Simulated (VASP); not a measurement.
# P (Imma) in VASP: further runs

The runs below take P through single point, relaxation of cell and atoms, with PBEsol.

All numbers are computed with VASP 6.6.1; they aren't measurements. Logs are shortened: lines on timing, memory, paths and dates and some standing lists are left out, and cuts for length are marked.

## 1. The cell of the first run

Symmetry: Imma, No. 74, orthorhombic system. The conventional cell has a = 3.408 Å, b = 4.933 Å, c = 3.552 Å, α = 90.00°, β = 90.00°, γ = 90.00°. Within 3.0 Å of P (site symmetry mm2) lie 6 P at 2.28 to 2.65 Å.

## 2. Single point, PBEsol

INCAR reads:

```
SYSTEM = P
ALGO = Normal
EDIFF = 1E-6
ENCUT = 520
GGA = PS
ISIF = 2
ISMEAR = 0
LASPH = .True.
LCHARG = .True.
LELF = .True.
LREAL = .False.
LVHAR = .True.
LWAVE = .False.
NBANDS = 12
NELM = 100
PREC = Accurate
SIGMA = 0.1
```

KPOINTS reads:

```
k-points
0
Gamma
  18 18 18
  0 0 0
```

POSCAR reads:

```
P
1.0
   -1.7040984028      2.4666981973      1.7758746188
    1.7040984028     -2.4666981973      1.7758746188
    1.7040984028      2.4666981973     -1.7758746188
P
2
Direct
    0.7865942134      0.0365942134      0.7500000000
    0.2134057866      0.9634057866      0.2500000000
```

Potentials or basis: VASP PAW PBE potentials, release 64 (P).

Command:

```sh
cat potpaw_PBE.64/P/POTCAR > POTCAR
mpirun -np 1 vasp_std > vasp.out
```

OUTCAR:

```text
SYSTEM = P
   EDIFF = 1E-6
   ENCUT = 520
   GGA = PS
   ISIF = 2
   ISMEAR = 0
   LASPH = .True.
   LREAL = .False.
   NELM = 100
   PREC = Accurate

 ion  position               nearest neighbor table
   1  0.787  0.037  0.750-   2 2.28   2 2.28   2 2.48   2 2.48   2 2.65   2 2.65
   2  0.213  0.963  0.250-   1 2.28   1 2.28   1 2.48   1 2.48   1 2.65   1 2.65

  LATTYP: Found a body centered orthorhombic cell.
 ALAT       =     3.4081968056
 B/A-ratio  =     1.0421197602
 C/A-ratio  =     1.4475092479

  Lattice vectors:

 A1 = (   1.7040984028,  -2.4666981973,  -1.7758746188)
 A2 = (  -1.7040984028,  -2.4666981973,   1.7758746188)
 A3 = (  -1.7040984028,   2.4666981973,  -1.7758746188)

Analysis of symmetry for initial positions (statically):
=====================================================================
 Subroutine PRICEL returns:
 Original cell was already a primitive cell.

 Routine SETGRP: Setting up the symmetry group for a
 body centered orthorhombic supercell.

 Subroutine GETGRP returns: Found  8 space group operations
 (whereof  4 operations were pure point group operations)
 out of a pool of  8 trial point group operations.

The static configuration has the point symmetry C_2h.
 The point group associated with its full space group is D_2h.

Analysis of symmetry for dynamics (positions and initial velocities):
=====================================================================
 Subroutine PRICEL returns:
 Original cell was already a primitive cell.

 Routine SETGRP: Setting up the symmetry group for a
 body centered orthorhombic supercell.

 Subroutine GETGRP returns: Found  8 space group operations
 (whereof  4 operations were pure point group operations)
 out of a pool of  8 trial point group operations.

The dynamic configuration has the point symmetry C_2h.
 The point group associated with its full space group is D_2h.

 Subroutine INISYM returns: Found  8 space group operations
 (whereof  4 operations are pure point group operations),
 and found     1 'primitive' translations

----------------------------------------------------------------------------------------

                                     Primitive cell

  volume of cell :      29.8595

  direct lattice vectors                    reciprocal lattice vectors
    -1.704098403  2.466698197  1.775874619     0.000000000  0.202700112  0.281551408
     1.704098403 -2.466698197  1.775874619     0.293410286  0.000000000  0.281551408
     1.704098403  2.466698197 -1.775874619     0.293410286  0.202700112  0.000000000

  length of vectors
     3.484577740  3.484577740  3.484577740     0.346927270  0.406645781  0.356618748

  position of ions in fractional coordinates (direct lattice)
     0.786594213  0.036594213  0.750000000
     0.213405787  0.963405787  0.250000000

  ion indices of the primitive-cell ions
   primitive index   ion index
                 1           1
                 2           2

----------------------------------------------------------------------------------------

 KPOINTS: k-points

Automatic generation of k-mesh.
 Grid dimensions read from file:
 generate k-points for:   18   18   18

 Generating k-lattice:

  Cartesian coordinates                     Fractional coordinates (reciprocal lattice)
     0.000000000  0.011261117  0.015641745     0.055555556 -0.000000000  0.000000000
     0.016300571  0.000000000  0.015641745     0.000000000  0.055555556  0.000000000
     0.016300571  0.011261117  0.000000000     0.000000000 -0.000000000  0.055555556

  Length of vectors
     0.019273737  0.022591432  0.019812153

  Shift w.r.t. Gamma in fractional coordinates (k-lattice)
     0.000000000  0.000000000  0.000000000

 Subroutine IBZKPT returns following result:
 ===========================================

 Found    865 irreducible k-points:

 Following reciprocal coordinates:
            Coordinates               Weight
  0.000000  0.000000  0.000000      1.000000
  0.055556 -0.000000  0.000000      4.000000
  0.111111 -0.000000  0.000000      4.000000
  0.166667 -0.000000  0.000000      4.000000
  0.222222 -0.000000  0.000000      4.000000
  0.277778 -0.000000  0.000000      4.000000
[... 16 lines left out ...]
 -0.333333  0.055556  0.000000      8.000000
 -0.277778  0.055556 -0.000000      8.000000
 [... further k-points ...]
   k-points           NKPTS =    865   k-points in BZ     NKDIM =    865   number of bands    NBANDS=     12
   number of dos      NEDOS =    301   number of ions     NIONS =      2
   total plane-waves  NPLWV =  21952
   dimension x,y,z NGX =    28 NGY =   28 NGZ =   28
   dimension x,y,z NGXF=    56 NGYF=   56 NGZF=   56
   ions per type =               2
   NGX,Y,Z   is equivalent  to a cutoff of  13.36, 13.36, 13.36 a.u.
   NGXF,Y,Z  is equivalent  to a cutoff of  26.72, 26.72, 26.72 a.u.
 SYSTEM =  P
   PREC   = accura    normal or accurate (medium, high low for compatibility)
   ISTART =      0    job   : 0-new  1-cont  2-samecut
   ICHARG =      2    charge: 1-file 2-atom 10-const
   ISPIN  =      1    spin polarized calculation?
   LNONCOLLINEAR =      F non collinear calculations
   LSORBIT =      F    spin-orbit coupling
   LASPH  =      T    aspherical Exc in radial PAW
   ENCUT  =  520.0 eV  38.22 Ry    6.18 a.u.   6.48  6.48  6.48*2*pi/ulx,y,z
   NELM   =    100;   NELMIN=  2; NELMDL= -5     # of ELM steps
   EDIFF  = 0.1E-05   stopping-criterion for ELM
   LREAL  =      F    real-space projection
   EDIFFG = 0.1E-04   stopping-criterion for IOM
   NSW    =      0    number of steps for IOM
   IBRION =     -1    ionic relax: 0-MD 1-quasi-New 2-CG
   NFREE  =      0    steps in history (QN), initial steepest desc. (CG)
   ISIF   =      2    stress and relaxation
   ISYM   =      2    0-nonsym 1-usesym 2-fastsym
   POTIM  = 0.5000    time-step for ionic-motion
   TEBEG  =    0.0;   TEEND  =   0.0 temperature during run
   PSTRESS=    0.0 pullay stress
   NELECT =      10.0000    total number of electrons
   NUPDOWN=      -1.0000    fix difference up-down
   EMIN   =  10.00;   EMAX   =-10.00  energy-range for DOS
   EFERMI =   0.00;   METHOD = LEGACY
   ISMEAR =     0;   SIGMA  =   0.10  broadening in eV -4-tet -1-fermi 0-gaus
   EFERMI_NEDOS =   21; number of points for ismear=-14 and -15
   IALGO  =     38    algorithm
   IMIX   =      4    mixing-type and parameters
     AMIX     =   0.40;   BMIX     =  1.00
     AMIX_MAG =   1.60;   BMIX_MAG =  1.00
  volume/ion in A,a.u.               =      14.93       100.75
  Fermi-wavevector in a.u.,A,eV,Ry     =   1.136878  2.148388 17.585414  1.292491
  Thomas-Fermi vector in A             =   2.273583
   LORBIT       =      0    0 simple, 1 ext, 2 COOP (PROOUT), +10 PAW based schemes
   GGA     = PS    functional components
   LHFCALC =     F    Hartree Fock is set to
   AEXX    =    0.0000 exact exchange contribution
   IVDW    =     0    specifies the selected vdW correction
   LEPSILON=     F    determine dielectric tensor
   LRPA    =     F    only Hartree local field effects (RPA)
 non-spin polarized calculation
 Gauss-broadening in eV      SIGMA  =   0.10
  energy-cutoff  :      520.00
  volume of cell :       29.86
 maximum number of plane-waves:       828
 NGX is ok and might be reduce to    28

 number of electron      10.0000001 magnetization

 Free energy of the ion-electron system (eV)
  ---------------------------------------------------
  ext. energy  EPLUGINS =         0.00000000
  ---------------------------------------------------
  free energy    TOTEN  =       -11.57164955 eV

  energy without entropy =      -11.56923213  energy(sigma->0) =      -11.57044084

 E-fermi :   9.5910     XC(G=0): -11.2446

 val. band max:        9.5898412338   @ k =   0.0556   0.1111   0.0000
 cond. band min:       9.6002378773   @ k =  -0.2778   0.2222  -0.0000
 fundamental gap:      0.0103966435
 Fermi energy:         9.5909920742

 k-point     1 :       0.0000    0.0000    0.0000
  band No.  band energies     occupation
      1      -7.1135      2.00000
      2       6.8240      2.00000
      3       6.9513      2.00000
      4       7.3181      2.00000
      5       7.3553      2.00000
      6      12.1802      0.00000
      7      12.5501      0.00000
      8      14.1380      0.00000
      9      14.2773      0.00000
     10      15.5607      0.00000
     11      15.8615      0.00000
     12      16.3009      0.00000

 k-point     2 :       0.0556   -0.0000    0.0000
  band No.  band energies     occupation
      1      -7.0642      2.00000
      2       5.9983      2.00000
      3       6.9369      2.00000
      4       7.1632      2.00000
      5       8.1747      2.00000
      6      12.2052      0.00000
      7      12.5069      0.00000
      8      13.7435      0.00000
      9      14.3838      0.00000
     10      15.0668      0.00000
     11      15.7272      0.00000
     12      17.0990      0.00000

 k-point     3 :       0.1111   -0.0000    0.0000
  band No.  band energies     occupation
      1      -6.9165      2.00000
      2       4.8202      2.00000
      3       6.8987      2.00000
      4       7.1353      2.00000
      5       8.8942      2.00000
      6      12.0884      0.00000
      7      12.4716      0.00000
      8      12.9775      0.00000
      9      14.7050      0.00000
     10      14.7171      0.00000
     11      15.5671      0.00000
     12      18.1478      0.00000

 k-point     4 :       0.1667   -0.0000    0.0000
  band No.  band energies     occupation
      1      -6.6716      2.00000
      2       3.6025      2.00000
      3       6.8491      2.00000
      4       7.1159      2.00000
      5       9.3426      1.99956
      6      11.6007      0.00000
      7      12.1808      0.00000
      8      12.5351      0.00000
      9      14.9057      0.00000
     10      15.2240      0.00000
     11      15.5253      0.00000
     12      19.4061      0.00000

 k-point     5 :       0.2222   -0.0000    0.0000
  band No.  band energies     occupation
      1      -6.3315      2.00000
      2       2.3950      2.00000
      3       6.8028      2.00000
      4       7.1208      2.00000
      5       9.5433      1.49999
      6      10.9878      0.00000
      7      11.4445      0.00000
      8      12.4716      0.00000
      9      15.5276      0.00000
     10      15.7697      0.00000
     11      15.9210      0.00000
     12      20.7861      0.00000
[... 228 lines left out ...]
      1      -4.5608      2.00000
      2      -1.1495      2.00000
      3       6.1806      2.00000
      4       7.8435      2.00000
      5       8.1875      2.00000
      6       9.7051      0.10673
      7      10.5247      0.00000
      8      12.0932      0.00000
      9      17.8736      0.00000
     10      18.4319      0.00000
     11      20.4926      0.00000
     12      22.5333      0.00000

 k-point    22 :      -0.3889    0.0556   -0.0000
  band No.  band energies     occupation
      1      -5.1486      2.00000
      2      -0.1954      2.00000
      3       6.1281      2.00000
      4       7.7712      2.00000
      5       8.5670      2.00000
      6      10.0641      0.00000
      7      10.4937      0.00000
      8      12.3530      0.00000
      9      16.9335      0.00000
     10      17.3226      0.00000
     11      19.3295      0.00000
     12      23.1444      0.00000

 k-point    23 :      -0.3333    0.0556    0.0000
  band No.  band energies     occupation
      1      -5.6871      2.00000
      2       0.8704      2.00000
      3       6.1206      2.00000
      4       7.6501      2.00000
      5       9.0450      2.00000
      6      10.4331      0.00000
      7      10.6372      0.00000
      8      12.6157      0.00000
      9      16.1630      0.00000
     10      16.3124      0.00000
     11      18.1931      0.00000
     12      21.8678      0.00000

 k-point    24 :      -0.2778    0.0556   -0.0000
  band No.  band energies     occupation
      1      -6.1475      2.00000
      2       2.0078      2.00000
      3       6.1622      2.00000
      4       7.5413      2.00000
      5       9.4368      1.97081
      6      10.6274      0.00000
      7      11.1806      0.00000
      8      12.8044      0.00000
      9      15.4164      0.00000
     10      15.6942      0.00000
     11      17.1382      0.00000
     12      20.4442      0.00000

 [... further k-points ...]

------------------------ aborting loop because EDIFF is reached ----------------------------------------

  FORCE on cell =-STRESS in cart. coord.  units (eV):
  Direction    XX          YY          ZZ          XY          YZ          ZX
  --------------------------------------------------------------------------------------
  -------------------------------------------------------------------------------------
  Total       -0.0055539      0.0282579      0.0239434      0.0000000      0.0000000      0.0000000
  in kB       -0.2980058      1.5162364      1.2847322      0.0000000      0.0000000      0.0000000
  external PRESSURE =       0.8343209 kB  Pullay stress =       0.0000000 kB

 VOLUME and BASIS-vectors are now :
 -----------------------------------------------------------------------------
  energy-cutoff  :      520.00
  volume of cell :       29.86
      direct lattice vectors                 reciprocal lattice vectors
    -1.704098403  2.466698197  1.775874619     0.000000000  0.202700112  0.281551408
     1.704098403 -2.466698197  1.775874619     0.293410286  0.000000000  0.281551408
     1.704098403  2.466698197 -1.775874619     0.293410286  0.202700112  0.000000000

 POSITION                                       TOTAL-FORCE (eV/Angst)
 -----------------------------------------------------------------------------------
      0.00000      3.70005      0.12997        -0.000000     -0.000000      0.029160
      1.70410     -1.23335      1.64590         0.000000      0.000000     -0.029160
 -----------------------------------------------------------------------------------
    total drift:                               -0.000000      0.000000     -0.000000

  FREE ENERGIE OF THE ION-ELECTRON SYSTEM (eV)
  ---------------------------------------------------
  free  energy   TOTEN  =       -11.5716495465 eV

  energy  without entropy=      -11.5692321290  energy(sigma->0) =      -11.57044084
```

Wall time 3.2 min (1 thread of Intel Xeon Platinum 8488C (Sapphire Rapids), shared host); peak memory 0.34 GiB.

Results:

```yaml
Free_energy: -11.5716 eV
Pressure: 0.1 GPa
Largest_force: 0.029 eV/Å
Band_gap_on_the_k_mesh: zero (bands 5 and 6 overlap by 1.55 eV)
```

Forces in eV/Å, atoms in the order of the input:
```
P    0.000  0.000  0.029
P    0.000  0.000 -0.029
```

Caveat: the PAW data sets were made with another functional, which shifts forces and pressure a little.

## 3. Relaxation of cell and atoms, PBEsol

This run uses another cell than the first one, of 14.23 Å³/atom.

INCAR reads:

```
PREC     = Accurate       # precision mode
ENCUT    = 600            # plane-wave cutoff, eV
EDIFF    = 1E-6           # SCF threshold, eV
ISMEAR   = 0              # smearing method
SIGMA    = 0.1            # smearing width, eV
LREAL    = False          # projectors in reciprocal space
LASPH    = True           # aspherical terms in the spheres
NELM     = 80             # most SCF steps
ALGO     = Normal         # electronic algorithm
ISIF     = 3              # what is computed and relaxed
LWAVE    = False          # write WAVECAR
LCHARG   = False          # write CHGCAR
GGA      = PS             # functional
IBRION   = 2              # ionic algorithm
NSW      = 70             # ionic steps
EDIFFG   = -0.005         # ionic threshold
```

KPOINTS reads:

```
Automatic mesh
0
Gamma
  18 18 18
```

POSCAR reads:

```
P
1.0
   -1.7067091301      2.4241684268      1.7201900328
    1.7067091301     -2.4241684268      1.7201900328
    1.7067091301      2.4241684268     -1.7201900328
P
2
Direct
    0.7744344120      0.0244344120      0.7500000000
    0.2255655880      0.9755655880      0.2500000000
```

Potentials or basis: VASP PAW PBE potentials, release 64 (P).

Command:

```sh
cat potpaw_PBE.64/P/POTCAR > POTCAR
mpirun -np 1 vasp_std > vasp.out
```

Wall time 33 min (1 thread of Intel Xeon Platinum 8488C (Sapphire Rapids), shared host); peak memory 0.39 GiB.

It converged, with:

```
Free energy                           : -11.5723 eV
Relaxed volume                        : 15.07 Å³/atom
Relaxed cell                          : a = 3.496 Å, b = 3.496 Å, c = 3.496 Å, α = 121.73°, β = 89.87°, γ = 118.45°
Space group after relaxing (to 0.1 Å) : Imma (No. 74)
Energy gained by relaxing             : 4.7 meV/atom
Ionic steps                           : 26
Pressure after relaxing               : 0.0 GPa
Largest force after relaxing          : 0.003 eV/Å
Band gap on the k mesh                : zero (bands 5 and 6 overlap by 1.46 eV)
```

Forces on the atoms (eV/Å):
```
P    0.000  0.000 -0.003
P    0.000  0.000  0.003
```

Step by step:
```tsv
step	energy change (eV)	largest force (eV/Å)	pressure (GPa)	volume (Å³)
1	0.0000	0.0147	2.00	28.47
2	-0.0020	0.1151	-1.01	29.20
3	-0.0029	0.0674	0.01	28.94
4	-0.0033	0.0595	0.04	28.98
5	-0.0044	0.0416	0.21	29.12
6	-0.0052	0.0322	0.62	29.38
7	-0.0053	0.0335	0.61	29.40
8	-0.0056	0.0385	0.60	29.45
9	-0.0061	0.0513	0.58	29.56
10	-0.0066	0.0819	0.58	29.77
11	-0.0057	0.1917	0.57	30.19
12	-0.0067	0.0977	0.60	29.85
13	-0.0075	0.0761	0.43	29.90
14	-0.0088	0.0138	-0.08	30.05
15	-0.0089	0.0122	-0.30	30.11
16	-0.0091	0.0103	-0.19	30.09
17	-0.0092	0.0041	0.12	30.03
18	-0.0093	0.0070	0.09	30.04
19	-0.0093	0.0124	0.03	30.07
20	-0.0093	0.0110	0.01	30.09
21	-0.0093	0.0067	-0.05	30.13
22	-0.0093	0.0060	-0.04	30.14
23	-0.0093	0.0042	-0.09	30.16
24	-0.0093	0.0050	-0.11	30.15
25	-0.0093	0.0056	-0.09	30.14
26	-0.0093	0.0034	0.00	30.14
```

Final structure:
```cif
data_structure
_symmetry_space_group_name_H-M 'P 1'
_symmetry_Int_Tables_number 1
_cell_length_a 3.4958
_cell_length_b 3.4958
_cell_length_c 3.4958
_cell_angle_alpha 121.732
_cell_angle_beta 89.870
_cell_angle_gamma 118.445
_cell_volume 30.14
loop_
_atom_site_label
_atom_site_type_symbol
_atom_site_fract_x
_atom_site_fract_y
_atom_site_fract_z
_atom_site_occupancy
P1 P 0.78947 0.03947 0.75000 1
P2 P 0.21053 0.96053 0.25000 1
```

Levels at points of the mesh, in eV from the Fermi level:
| k point | band 2 | band 3 | band 4 | band 5 | band 6 | band 7 | band 8 | band 9 |
| --- | --- | --- | --- | --- | --- | --- | --- | --- |
| (0.00, 0.00, 0.00) | -2.83 | -2.67 | -2.37 | -2.26 | 2.39 | 2.84 | 4.48 | 4.76 |
| (0.50, 0.00, 0.00) | -11.60 | -2.88 | -1.64 | -1.59 | 0.08 | 0.53 | 1.79 | 10.16 |
| (0.00, 0.50, 0.00) | -9.78 | -6.95 | -5.55 | -5.36 | 0.38 | 7.39 | 7.41 | 9.18 |
| (0.50, 0.50, 0.00) | -12.46 | -2.92 | -2.92 | -0.42 | -0.42 | 0.59 | 0.59 | 11.03 |
| (0.50, 0.50, 0.50) | -8.78 | -7.72 | -5.47 | -5.33 | 0.17 | 7.13 | 8.19 | 9.19 |

Caveat: the PAW data sets were made with another functional, which shifts forces and pressure a little.

The gap in the log of VASP goes by the Fermi energy; the results here count the filled bands.